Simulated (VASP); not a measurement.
# Si in VASP: a series of runs, part 2 of 2

VASP 6.6.1.

### Step 5. Single point, LDA

This run uses another cell than the first one, of 18.78 Å³/atom.

INCAR

```
SYSTEM = Si
ALGO = Normal
EDIFF = 1E-7
ENCUT = 520
GGA = CA
ISIF = 2
ISMEAR = 0
LASPH = .True.
LCHARG = .False.
LREAL = .False.
LWAVE = .False.
NBANDS = 16
NELM = 60
PREC = Accurate
SIGMA = 0.05
```

KPOINTS

```
k-points
0
Gamma
  10 10 6
  0 0 0
```

POSCAR

```
Si
1.0
    0.0000000000     -2.7007989451     -2.7007989451
    0.0000000000      2.7007989451     -2.7007989451
    5.1493432687      0.0000000000      0.0000000000
Si
4
Direct
    0.5000000000      0.5000000000      0.0000000000
    0.0000000000      0.0000000000      0.5000000000
    0.0000000000      0.5000000000      0.2500000000
    0.5000000000      0.0000000000      0.7500000000
```

Potentials or basis: VASP PAW LDA potentials, release 64 (Si).

Command:

```
> cat potpaw_LDA.64/Si/POTCAR > POTCAR
> mpirun -np 1 vasp_std > vasp.out
```

OUTCAR:

```text
SYSTEM = Si
   EDIFF = 1E-7
   ENCUT = 520
   GGA = CA
   ISIF = 2
   ISMEAR = 0
   LASPH = .True.
   LREAL = .False.
   NELM = 60
   PREC = Accurate

 ion  position               nearest neighbor table
   1  0.500  0.500  0.000-   3 2.30   4 2.30   4 2.30   3 2.30
   2  0.000  0.000  0.500-   3 2.30   4 2.30   3 2.30   4 2.30
   3  0.000  0.500  0.250-   1 2.30   2 2.30   2 2.30   1 2.30
   4  0.500  0.000  0.750-   1 2.30   2 2.30   1 2.30   2 2.30

  LATTYP: Found a simple tetragonal cell.
[... 673 lines left out ...]

  FORCE on cell =-STRESS in cart. coord.  units (eV):
  Direction    XX          YY          ZZ          XY          YZ          ZX
  --------------------------------------------------------------------------------------
  -------------------------------------------------------------------------------------
  Total        3.6534120      1.7494527      1.7494527      0.0000000      0.0000000      0.0000000
  in kB       77.9189133     37.3118205     37.3118205      0.0000000      0.0000000      0.0000000
  external PRESSURE =      50.8475181 kB  Pullay stress =       0.0000000 kB

 VOLUME and BASIS-vectors are now :
 -----------------------------------------------------------------------------
  energy-cutoff  :      520.00
  volume of cell :       75.12
      direct lattice vectors                 reciprocal lattice vectors
     0.000000000 -2.700798945 -2.700798945     0.000000000 -0.185130404 -0.185130404
     0.000000000  2.700798945 -2.700798945     0.000000000  0.185130404 -0.185130404
     5.149343269  0.000000000  0.000000000     0.194199522  0.000000000  0.000000000

 POSITION                                       TOTAL-FORCE (eV/Angst)
 -----------------------------------------------------------------------------------
      0.00000      0.00000     -2.70080        -0.000000      0.000000     -0.000000
      2.57467      0.00000      0.00000         0.000000     -0.000000     -0.000000
      1.28734      1.35040     -1.35040        -0.000000      0.000000      0.000000
      3.86201     -1.35040     -1.35040        -0.000000      0.000000     -0.000000
 -----------------------------------------------------------------------------------
    total drift:                               -0.000000      0.000000     -0.000000

  FREE ENERGIE OF THE ION-ELECTRON SYSTEM (eV)
  ---------------------------------------------------
  free  energy   TOTEN  =       -23.7493957508 eV

  energy  without entropy=      -23.7493016250  energy(sigma->0) =      -23.74934869
```

OSZICAR:

```text
N       E                     dE             d eps       ncg     rms          rms(c)
DAV:   1     0.261069457103E+02    0.26107E+02   -0.59991E+03  2688   0.823E+02
DAV:   2    -0.223866842701E+02   -0.48494E+02   -0.43822E+02  3648   0.126E+02
DAV:   3    -0.243359200745E+02   -0.19492E+01   -0.19358E+01  3712   0.238E+01
DAV:   4    -0.243584009552E+02   -0.22481E-01   -0.22477E-01  3336   0.333E+00
DAV:   5    -0.243587792186E+02   -0.37826E-03   -0.37824E-03  3632   0.407E-01    0.769E+00
DAV:   6    -0.239334311120E+02    0.42535E+00   -0.17735E-01  3040   0.198E+00    0.463E+00
DAV:   7    -0.237493387917E+02    0.18409E+00   -0.32871E-01  3176   0.273E+00    0.388E-01
DAV:   8    -0.237495088212E+02   -0.17003E-03   -0.26973E-02  3152   0.848E-01    0.103E-01
DAV:   9    -0.237493719962E+02    0.13682E-03   -0.79750E-04  3488   0.153E-01    0.831E-02
DAV:  10    -0.237493955138E+02   -0.23518E-04   -0.73573E-05  3296   0.477E-02    0.790E-02
DAV:  11    -0.237493957429E+02   -0.22908E-06   -0.55485E-06  3456   0.128E-02    0.252E-03
DAV:  12    -0.237493957508E+02   -0.79106E-08   -0.10232E-07  2672   0.185E-03
   1 F= -.23749396E+02 E0= -.23749349E+02  d E =-.941258E-04
```

stdout:

```text
POSCAR found type information on POSCAR Si
 POSCAR found :  1 types and       4 ions
 scaLAPACK will be used
 LDA part: xc-table for (Slater(with rela. corr.)+CA(PZ))
 , standard interpolation
 POSCAR, INCAR and KPOINTS ok, starting setup
 FFT: planning ... GRIDC
 FFT: planning ... GRID_SOFT
 FFT: planning ... GRID
 WAVECAR not read
 entering main loop
```

Run time: 34 s. Hardware: 1 thread of AMD EPYC 9R45 (Zen 5), shared host; peak memory 0.16 GiB.

What came out:

```yaml
Free_energy: -23.7494 eV
Pressure: 5.1 GPa
Band_gap_on_the_k_mesh: zero (bands 8 and 9 overlap by 0.16 eV)
```

Stress tensor (GPa, compression positive):
```
7.79 0.00 0.00
0.00 3.73 0.00
0.00 0.00 3.73
```

Levels at points of the mesh, in eV from the Fermi level:
| k point | band 6 | band 7 | band 8 | band 9 | band 10 | band 11 |
| --- | --- | --- | --- | --- | --- | --- |
| (0.00, 0.00, 0.00) | -0.17 | -0.17 | 0.16 | 0.16 | 0.16 | 2.39 |
| (0.50, 0.00, 0.00) | -3.90 | -1.72 | -1.72 | 2.03 | 2.03 | 4.81 |
| (0.50, 0.50, 0.00) | -2.95 | -2.95 | -2.95 | 0.55 | 0.55 | 0.55 |
| (0.00, 0.00, 0.50) | -2.27 | -2.27 | -2.27 | 0.66 | 0.66 | 3.04 |
| (0.50, 0.00, 0.50) | -1.54 | -1.08 | -1.08 | 1.51 | 1.51 | 3.00 |
| (0.50, 0.50, 0.50) | -4.24 | -4.24 | -4.24 | 4.52 | 4.52 | 4.52 |

Caveat: the cell stands under pressure; semilocal functionals underestimate gaps, and a narrow one can read as zero.

### Step 6. Single point, LDA (atoms displaced along a vibrational mode, the cell strained)

INCAR

```
SYSTEM = Si
PREC     = Accurate       ! precision mode
ENCUT    = 520            ! plane-wave cutoff, eV
EDIFF    = 1E-7           ! SCF threshold, eV
ISMEAR   = 0              ! smearing method
SIGMA    = 0.05           ! smearing width, eV
LREAL    = .FALSE.        ! projectors in reciprocal space
LASPH    = .TRUE.         ! aspherical terms in the spheres
NELM     = 80             ! most SCF steps
ALGO     = Normal         ! electronic algorithm
ISIF     = 2              ! what is computed and relaxed
LWAVE    = .FALSE.        ! write WAVECAR
LCHARG   = .FALSE.        ! write CHGCAR
GGA      = CA             ! functional
NBANDS   = 16             ! bands
```

KPOINTS

```
regular mesh
0
G
  10 10 6
  0 0 0
```

POSCAR: that of step 5 with these lines changed.

```diff
@@ -8,4 +8,4 @@
 Direct
-    0.5000000000      0.5000000000      0.0000000000
-    0.0000000000      0.0000000000      0.5000000000
+    0.5000000000      0.5000000000     -0.0061093033
+    0.0000000000      0.0000000000      0.5061093033
     0.0000000000      0.5000000000      0.2500000000
```

Potentials or basis: VASP PAW LDA potentials, release 64 (Si).

Command:

```
> cat potpaw_LDA.64/Si/POTCAR > POTCAR
> mpirun -np 1 vasp_std > vasp.out
```

Wall time 35 s (1 thread of AMD EPYC 9R45 (Zen 5), shared host); peak memory 0.16 GiB.

The run converged. Its results:

```yaml
Free_energy: -23.7314 eV
Pressure: 5.1 GPa
Largest_force: 0.570 eV/Å
Band_gap_on_the_k_mesh: zero (bands 8 and 9 overlap by 0.05 eV)
```

Forces in eV/Å, atoms in the order of the input:
```
Si   0.570  0.000  0.000
Si  -0.570  0.000  0.000
Si   0.000  0.000  0.000
Si   0.000  0.000  0.000
```

Stress tensor (GPa, compression positive):
```
7.74 0.00 0.00
0.00 3.82 0.00
0.00 0.00 3.82
```

Levels at points of the mesh, in eV from the Fermi level:
```
           k point  band 5  band 6  band 7  band 8  band 9  band 10  band 11  band 12
(0.00, 0.00, 0.00)   -3.34   -0.16   -0.16    0.05    0.15     0.25     2.39     2.55
(0.50, 0.00, 0.00)   -3.95   -3.84   -1.84   -1.61    1.94     2.12     4.78     4.83
(0.50, 0.50, 0.00)   -2.99   -2.95   -2.95   -2.90    0.41     0.55     0.55     0.69
(0.00, 0.00, 0.50)   -2.40   -2.40   -2.13   -2.13    0.60     0.71     3.00     3.09
(0.50, 0.00, 0.50)   -1.68   -1.42   -1.10   -1.07    1.48     1.53     2.92     3.07
(0.50, 0.50, 0.50)   -4.27   -4.24   -4.24   -4.21    4.43     4.52     4.52     4.61
```

Caveat: the cell differs from its parent crystal (atoms displaced along a vibrational mode, the cell strained); the cell stands under pressure; semilocal functionals underestimate gaps, and a narrow one can read as zero.

### Step 7. Summary

| cell | gap on the mesh (eV) | pressure (GPa) | largest force (eV/Å) |
| --- | --- | --- | --- |
| a = 3.820, b = 3.820, c = 5.023 Å, 4 atoms, atomic positions A | none | 8.1 | 1.11 |
| a = 3.820, b = 3.820, c = 5.023 Å, 4 atoms, atomic positions B | none | 8.0 | - |
| a = 3.820, b = 3.820, c = 5.023 Å, 4 atoms, atomic positions C | none | 8.0 | 0.56 |
| a = 3.820, b = 3.820, c = 5.149 Å, 4 atoms, atomic positions B | none | 5.1 | - |
| a = 3.820, b = 3.820, c = 5.149 Å, 4 atoms, atomic positions C | none | 5.1 | 0.57 |

Alike in all rows: task single point; level LDA; potentials or basis VASP PAW LDA potentials, release 64 (Si); no spin polarisation; k mesh 10 × 10 × 6; cutoff (eV) 520; smearing gaussian 0.05 eV.

Caveats: semilocal functionals underestimate gaps, and a narrow one can read as zero; the cell stands under pressure (at least some runs); the stress differs along the axes, from 6 to 12 GPa (at least some runs); forces of over 1 eV/Å act on the atoms, so gaps and moduli don't describe the material at rest (at least some runs).

Total energies depend on the potentials used, so only differences within one code and one set of settings carry meaning.
